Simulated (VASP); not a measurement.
# KZnF3 (Pm-3m) in VASP: further runs

The runs below take KZnF3 through single point, with PBE.

Program: VASP 6.6.1. These are calculated values, not measurements. Logs are shortened: lines on timing, memory, paths and dates and some standing lists are left out, and cuts for length are marked.

### Step 1. The cell of the first run

It takes space group Pm-3m (No. 221, cubic). Conventional cell: a = 4.168 Å, b = 4.168 Å, c = 4.168 Å, α = 90.00°, β = 90.00°, γ = 90.00°. K (site symmetry m-3m) has 12 F at 2.95 Å and 8 Zn at 3.61 Å within 3.9 Å. Within 2.8 Å of Zn (site symmetry m-3m) lie 6 F at 2.08 Å. Within 2.8 Å of F (site symmetry 4/mmm) lie 2 Zn at 2.08 Å.

### Step 2. Single point, PBE (14.49 Å³/atom)

Input file INCAR:

```
SYSTEM = KZnF3
ALGO = Normal
EDIFF = 1E-6
ENCUT = 600
GGA = PE
GGA_COMPAT = .FALSE.
ISIF = 2
ISMEAR = 0
LASPH = .TRUE.
LCHARG = .TRUE.
LELF = .TRUE.
LREAL = .FALSE.
LVHAR = .TRUE.
LWAVE = .FALSE.
NBANDS = 29
NELM = 120
PREC = Accurate
SIGMA = 0.01
```

Input file KPOINTS:

```
k-points
0
G
  6 6 6
  0 0 0
```

Input file POSCAR:

```
KZnF3
1.0
    4.1684294639      0.0000000000      0.0000000000
    0.0000000000      4.1684294639      0.0000000000
    0.0000000000      0.0000000000      4.1684294639
K Zn F
1 1 3
Direct
    0.0000000000      0.0000000000      0.0000000000
    0.5000000000      0.5000000000      0.5000000000
    0.5000000000      0.5000000000      0.0000000000
    0.0000000000      0.5000000000      0.5000000000
    0.5000000000      0.0000000000      0.5000000000
```

Potentials or basis: VASP PAW PBE potentials, release 64 (K_sv, Zn, F).

Launch:

```bash
> cat potpaw_PBE.64/K_sv/POTCAR potpaw_PBE.64/Zn/POTCAR potpaw_PBE.64/F/POTCAR > POTCAR
> mpirun -np 1 vasp_std > vasp.out
```

OUTCAR:

```text
SYSTEM = KZnF3
   EDIFF = 1E-6
   ENCUT = 600
   GGA = PE
   ISIF = 2
   ISMEAR = 0
   LASPH = .TRUE.
   LREAL = .FALSE.
   NELM = 120
   PREC = Accurate

 ion  position               nearest neighbor table
   1  0.000  0.000  0.000-
   2  0.500  0.500  0.500-   3 2.08   4 2.08   5 2.08   3 2.08   5 2.08   4 2.08
   3  0.500  0.500  0.000-   2 2.08   2 2.08
   4  0.000  0.500  0.500-   2 2.08   2 2.08
   5  0.500  0.000  0.500-   2 2.08   2 2.08

  LATTYP: Found a simple cubic cell.
 ALAT       =     4.1684294639

  Lattice vectors:

 A1 = (   4.1684294639,   0.0000000000,   0.0000000000)
 A2 = (   0.0000000000,   4.1684294639,   0.0000000000)
 A3 = (   0.0000000000,   0.0000000000,   4.1684294639)

Analysis of symmetry for initial positions (statically):
=====================================================================
 Subroutine PRICEL returns:
 Original cell was already a primitive cell.

 Routine SETGRP: Setting up the symmetry group for a
 simple cubic supercell.

 Subroutine GETGRP returns: Found 48 space group operations
 (whereof 48 operations were pure point group operations)
 out of a pool of 48 trial point group operations.

The static configuration has the point symmetry O_h .

Analysis of symmetry for dynamics (positions and initial velocities):
=====================================================================
 Subroutine PRICEL returns:
 Original cell was already a primitive cell.

 Routine SETGRP: Setting up the symmetry group for a
 simple cubic supercell.

 Subroutine GETGRP returns: Found 48 space group operations
 (whereof 48 operations were pure point group operations)
 out of a pool of 48 trial point group operations.

The dynamic configuration has the point symmetry O_h .

 Subroutine INISYM returns: Found 48 space group operations
 (whereof 48 operations are pure point group operations),
 and found     1 'primitive' translations

----------------------------------------------------------------------------------------

                                     Primitive cell

  volume of cell :      72.4298

  direct lattice vectors                    reciprocal lattice vectors
     4.168429464  0.000000000  0.000000000     0.239898506  0.000000000  0.000000000
     0.000000000  4.168429464  0.000000000     0.000000000  0.239898506  0.000000000
     0.000000000  0.000000000  4.168429464     0.000000000  0.000000000  0.239898506

  length of vectors
     4.168429464  4.168429464  4.168429464     0.239898506  0.239898506  0.239898506

  position of ions in fractional coordinates (direct lattice)
     0.000000000  0.000000000  0.000000000
     0.500000000  0.500000000  0.500000000
     0.500000000  0.500000000  0.000000000
     0.000000000  0.500000000  0.500000000
     0.500000000  0.000000000  0.500000000

  ion indices of the primitive-cell ions
   primitive index   ion index
                 1           1
                 2           2
                 3           3
                 4           4
                 5           5

----------------------------------------------------------------------------------------

 KPOINTS: k-points

Automatic generation of k-mesh.
 Grid dimensions read from file:
 generate k-points for:    6    6    6

 Generating k-lattice:

  Cartesian coordinates                     Fractional coordinates (reciprocal lattice)
     0.039983084  0.000000000  0.000000000     0.166666667  0.000000000  0.000000000
     0.000000000  0.039983084  0.000000000     0.000000000  0.166666667  0.000000000
     0.000000000  0.000000000  0.039983084     0.000000000  0.000000000  0.166666667

  Length of vectors
     0.039983084  0.039983084  0.039983084

  Shift w.r.t. Gamma in fractional coordinates (k-lattice)
     0.000000000  0.000000000  0.000000000

 Subroutine IBZKPT returns following result:
 ===========================================

 Found     20 irreducible k-points:

 Following reciprocal coordinates:
            Coordinates               Weight
  0.000000  0.000000  0.000000      1.000000
  0.166667  0.000000  0.000000      6.000000
  0.333333  0.000000  0.000000      6.000000
  0.500000  0.000000  0.000000      3.000000
  0.166667  0.166667  0.000000     12.000000
  0.333333  0.166667  0.000000     24.000000
[... 12 lines left out ...]
  0.500000  0.500000  0.333333      6.000000
  0.500000  0.500000  0.500000      1.000000
   k-points           NKPTS =     20   k-points in BZ     NKDIM =     20   number of bands    NBANDS=     29
   number of dos      NEDOS =    301   number of ions     NIONS =      5
   total plane-waves  NPLWV =  46656
   dimension x,y,z NGX =    36 NGY =   36 NGZ =   36
   dimension x,y,z NGXF=    72 NGYF=   72 NGZF=   72
   ions per type =               1   1   3
   NGX,Y,Z   is equivalent  to a cutoff of  14.36, 14.36, 14.36 a.u.
   NGXF,Y,Z  is equivalent  to a cutoff of  28.72, 28.72, 28.72 a.u.
 SYSTEM =  KZnF3
   PREC   = accura    normal or accurate (medium, high low for compatibility)
   ISTART =      0    job   : 0-new  1-cont  2-samecut
   ICHARG =      2    charge: 1-file 2-atom 10-const
   ISPIN  =      1    spin polarized calculation?
   LNONCOLLINEAR =      F non collinear calculations
   LSORBIT =      F    spin-orbit coupling
   LASPH  =      T    aspherical Exc in radial PAW
   ENCUT  =  600.0 eV  44.10 Ry    6.64 a.u.   8.33  8.33  8.33*2*pi/ulx,y,z
   NELM   =    120;   NELMIN=  2; NELMDL= -5     # of ELM steps
   EDIFF  = 0.1E-05   stopping-criterion for ELM
   LREAL  =      F    real-space projection
   EDIFFG = 0.1E-04   stopping-criterion for IOM
   NSW    =      0    number of steps for IOM
   IBRION =     -1    ionic relax: 0-MD 1-quasi-New 2-CG
   NFREE  =      0    steps in history (QN), initial steepest desc. (CG)
   ISIF   =      2    stress and relaxation
   ISYM   =      2    0-nonsym 1-usesym 2-fastsym
   POTIM  = 0.5000    time-step for ionic-motion
   TEBEG  =    0.0;   TEEND  =   0.0 temperature during run
   PSTRESS=    0.0 pullay stress
   NELECT =      42.0000    total number of electrons
   NUPDOWN=      -1.0000    fix difference up-down
   EMIN   =  10.00;   EMAX   =-10.00  energy-range for DOS
   EFERMI =   0.00;   METHOD = LEGACY
   ISMEAR =     0;   SIGMA  =   0.01  broadening in eV -4-tet -1-fermi 0-gaus
   EFERMI_NEDOS =   21; number of points for ismear=-14 and -15
   IALGO  =     38    algorithm
   IMIX   =      4    mixing-type and parameters
     AMIX     =   0.40;   BMIX     =  1.00
     AMIX_MAG =   1.60;   BMIX_MAG =  1.00
  volume/ion in A,a.u.               =      14.49        97.76
  Fermi-wavevector in a.u.,A,eV,Ry     =   1.365166  2.579790 25.356882  1.863678
  Thomas-Fermi vector in A             =   2.491418
   LORBIT       =      0    0 simple, 1 ext, 2 COOP (PROOUT), +10 PAW based schemes
   GGA     = PE    functional components
   LHFCALC =     F    Hartree Fock is set to
   AEXX    =    0.0000 exact exchange contribution
   IVDW    =     0    specifies the selected vdW correction
   LEPSILON=     F    determine dielectric tensor
   LRPA    =     F    only Hartree local field effects (RPA)
 non-spin polarized calculation
 Gauss-broadening in eV      SIGMA  =   0.01
  energy-cutoff  :      600.00
  volume of cell :       72.43
 maximum number of plane-waves:      2469
 NGX is ok and might be reduce to    36

 number of electron      42.0000034 magnetization

 Free energy of the ion-electron system (eV)
  ---------------------------------------------------
  ext. energy  EPLUGINS =         0.00000000
  ---------------------------------------------------
  free energy    TOTEN  =       -20.33105741 eV

  energy without entropy =      -20.33105741  energy(sigma->0) =      -20.33105741

 E-fermi :  -1.4812     XC(G=0):  -9.4402

 val. band max:       -1.6013568954   @ k =   0.5000   0.5000   0.5000
 cond. band min:       1.9770712584   @ k =   0.0000   0.0000   0.0000
 fundamental gap:      3.5784281538
 Fermi energy:        -1.4811829444

 k-point     1 :       0.0000    0.0000    0.0000
  band No.  band energies     occupation
      1     -28.4288      2.00000
      2     -22.5239      2.00000
      3     -22.0079      2.00000
      4     -22.0079      2.00000
      5     -11.9037      2.00000
      6     -11.9037      2.00000
[... 21 lines left out ...]
     28       9.6258      0.00000
     29      12.0381      0.00000

 k-point     2 :       0.1667    0.0000    0.0000
  band No.  band energies     occupation
      1     -28.4255      2.00000
      2     -22.4955      2.00000
      3     -22.0322      2.00000
      4     -22.0066      2.00000
      5     -11.9067      2.00000
      6     -11.8963      2.00000
[... 21 lines left out ...]
     28       9.6958      0.00000
     29      11.8564      0.00000

 k-point     3 :       0.3333    0.0000    0.0000
  band No.  band energies     occupation
      1     -28.4189      2.00000
      2     -22.4276      2.00000
      3     -22.0920      2.00000
      4     -22.0041      2.00000
      5     -11.9124      2.00000
      6     -11.8813      2.00000
[... 21 lines left out ...]
     28       9.8482      0.00000
     29      11.5499      0.00000

 k-point     4 :       0.5000    0.0000    0.0000
  band No.  band energies     occupation
      1     -28.4156      2.00000
      2     -22.3825      2.00000
      3     -22.1329      2.00000
      4     -22.0029      2.00000
      5     -11.9153      2.00000
      6     -11.8737      2.00000
[... 469 lines left out ...]
     28      10.7615      0.00000
     29      10.9528      0.00000

 k-point    19 :       0.5000    0.5000    0.3333
  band No.  band energies     occupation
      1     -28.4003      2.00000
      2     -22.1444      2.00000
      3     -22.1328      2.00000
      4     -22.1328      2.00000
      5     -12.0042      2.00000
      6     -12.0042      2.00000
[... 21 lines left out ...]
     28      11.0951      0.00000
     29      11.0966      0.00000

 k-point    20 :       0.5000    0.5000    0.5000
  band No.  band energies     occupation
      1     -28.3984      2.00000
      2     -22.1301      2.00000
      3     -22.1301      2.00000
      4     -22.1301      2.00000
      5     -12.0187      2.00000
      6     -12.0187      2.00000
[... 21 lines left out ...]
     28      11.0042      0.00000
     29      11.5502      0.00000

------------------------ aborting loop because EDIFF is reached ----------------------------------------

  FORCE on cell =-STRESS in cart. coord.  units (eV):
  Direction    XX          YY          ZZ          XY          YZ          ZX
  --------------------------------------------------------------------------------------
  -------------------------------------------------------------------------------------
  Total       -0.8249450     -0.8249450     -0.8249450      0.0000000      0.0000000     -0.0000000
  in kB      -18.2481223    -18.2481223    -18.2481223      0.0000000      0.0000000     -0.0000000
  external PRESSURE =     -18.2481223 kB  Pullay stress =       0.0000000 kB

 VOLUME and BASIS-vectors are now :
 -----------------------------------------------------------------------------
  energy-cutoff  :      600.00
  volume of cell :       72.43
      direct lattice vectors                 reciprocal lattice vectors
     4.168429464  0.000000000  0.000000000     0.239898506  0.000000000  0.000000000
     0.000000000  4.168429464  0.000000000     0.000000000  0.239898506  0.000000000
     0.000000000  0.000000000  4.168429464     0.000000000  0.000000000  0.239898506

 POSITION                                       TOTAL-FORCE (eV/Angst)
 -----------------------------------------------------------------------------------
      0.00000      0.00000      0.00000         0.000000      0.000000      0.000000
      2.08421      2.08421      2.08421         0.000000      0.000000      0.000000
      2.08421      2.08421      0.00000         0.000000      0.000000      0.000000
      0.00000      2.08421      2.08421         0.000000      0.000000      0.000000
      2.08421      0.00000      2.08421         0.000000      0.000000      0.000000
 -----------------------------------------------------------------------------------
    total drift:                                0.000000      0.000000      0.000000

  FREE ENERGIE OF THE ION-ELECTRON SYSTEM (eV)
  ---------------------------------------------------
  free  energy   TOTEN  =       -20.3310574074 eV

  energy  without entropy=      -20.3310574074  energy(sigma->0) =      -20.33105741
```

It took 56 s on 1 thread of Intel Xeon 8481C, shared host; peak memory 0.23 GiB.

What came out:

| Item | Value |
| --- | --- |
| Free energy | -20.3311 eV |
| Pressure | -1.8 GPa |
| Band gap on the k mesh | 3.58 eV (least direct gap 4.96 eV) |

(Part 1 of 3 ends here.)
